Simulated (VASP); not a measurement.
Set up this calculation in VASP 6.6.1, as the native input.

```yaml
Task: single point
Functional: PBE
Potentials_or_basis: VASP PAW PBE potentials, release 64 (C)
Cutoff: 520 eV
k_mesh: 2 × 2 × 1
Occupations: fermi-dirac, width 0.05 eV
Spin: no spin polarisation
Dipole_correction: no
Further_INCAR_settings: LREAL = Auto; ALGO = Normal; EDIFF = 1e-06; NBANDS = 51
```

The structure of C lies in POSCAR:

```
C
1.0
    7.3980000363      0.0000000000      0.0000000000
   -3.6990000181      6.4068559686      0.0000000000
    0.0000000000      0.0000000000     11.0000000000
C
18
Direct
    0.0000000000      0.0000000000      0.0909091000
    0.2222222222      0.1111111111      0.0909091000
    0.0000000000      0.3333333333      0.0909091000
    0.2222222222      0.4444444444      0.0909091000
    0.0000000000      0.6666666667      0.0909091000
    0.2222222222      0.7777777778      0.0909091000
    0.3333333333      0.0000000000      0.0909091000
    0.5555555556      0.1111111111      0.0909091000
    0.3333333333      0.3333333333      0.0909091000
    0.5555555556      0.4444444444      0.0909091000
    0.3333333333      0.6666666667      0.0909091000
    0.5555555556      0.7777777778      0.0909091000
    0.6666666667      0.0000000000      0.0909091000
    0.8888888889      0.1111111111      0.0909091000
    0.6666666667      0.3333333333      0.0909091000
    0.8888888889      0.4444444444      0.0909091000
    0.6666666667      0.6666666667      0.0909091000
    0.8888888889      0.7777777778      0.0909091000
```

The input as run:

INCAR

```
SYSTEM = C
  PREC = Accurate
  ENCUT = 520
  EDIFF = 1E-6
  ISMEAR = -1
  SIGMA = 0.05
  LREAL = Auto
  LASPH = .True.
  NELM = 80
  ALGO = Normal
  ISIF = 2
  LWAVE = .False.
  LCHARG = .False.
  GGA = PE
  NBANDS = 51
```

KPOINTS

```
Automatic mesh
0
Gamma
  2 2 1
  0 0 0
```

Potentials or basis: VASP PAW PBE potentials, release 64 (C).

The run is started by

```bash
$ cat potpaw_PBE.64/C/POTCAR > POTCAR
$ mpirun -np 1 vasp_std > vasp.out
```

Results of the run:

```yaml
Band_gap_on_the_k_mesh: zero (filled and empty bands touch)
```

Caveat: the k points lie up to 0.49 Å⁻¹ apart.

It took 78 s on 1 thread of Intel(R) Xeon(R) 6975P-C (Granite Rapids), with other jobs on the host, peak memory 0.51 GiB.
